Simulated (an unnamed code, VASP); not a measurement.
# One calculation of CaHF2, two programs

```
Ca H F
1.0
     1.21247   -3.32850    0.00000
     0.00000    1.88508   -2.99925
     3.96254    3.32850    0.00000
Ca H F
1 1 2
Direct
  0.00000 0.00000 0.00000
  0.50000 0.50000 0.50000
  0.41000 0.59000 0.23000
  0.59000 0.41000 0.77000
```

Alike in both runs: task relaxation of cell and atoms; functional r2SCAN; k mesh 6 × 6 × 6; occupations fermi-dirac, width 0.0181 eV; no spin polarisation.

```csv
,VASP,unnamed code
version,VASP 6.6.1,unnamed code
potentials or method,"VASP PAW PBE potentials, release 64 (Ca_sv, H, F)",PAW plane waves
plane-wave cutoff (eV),600,500
valence electrons in the cell,25,25
```

The unnamed code gave:

```
gap on the k mesh at the Fermi level, each at its own relaxed structure (eV)  : none
relaxed volume (Å³/atom)                                                      : 13.97
relaxed length of the cell vector where the two differ most in proportion (Å) : 4.048
```

Q: What did VASP give for the same quantities?

A: gap on the k mesh at the Fermi level, each at its own relaxed structure (eV): none; relaxed volume (Å³/atom): 13.93; relaxed length of the cell vector where the two differ most in proportion (Å): 4.027.

VASP's potentials were made for PBE, not for r2SCAN. A gap of «none» marks a metal or a gap that the smearing closes. The unnamed code's warnings: structure snapped to symmetry.

Time and hardware:

|  | VASP | unnamed code |
| --- | --- | --- |
| wall time | not given | 28 s |
| run on | 1 core | 1 thread |
| processor | Intel Xeon Platinum 8259CL (Skylake/Cascade Lake) | Intel Xeon 6975P-C (Granite Rapids) |
| launch command | `mpirun -np 1 vasp_std > vasp.out` | `dft run input.yaml --threads 1 --pin off --max-ram 2560MiB --backend cpu --events-out ev --progress --plain --runs-dir out` |

Each time is that of a single run on a shared host, so it is rough. The unnamed code's time covers its whole relaxation, of 12 steps. The unnamed code was a development build.
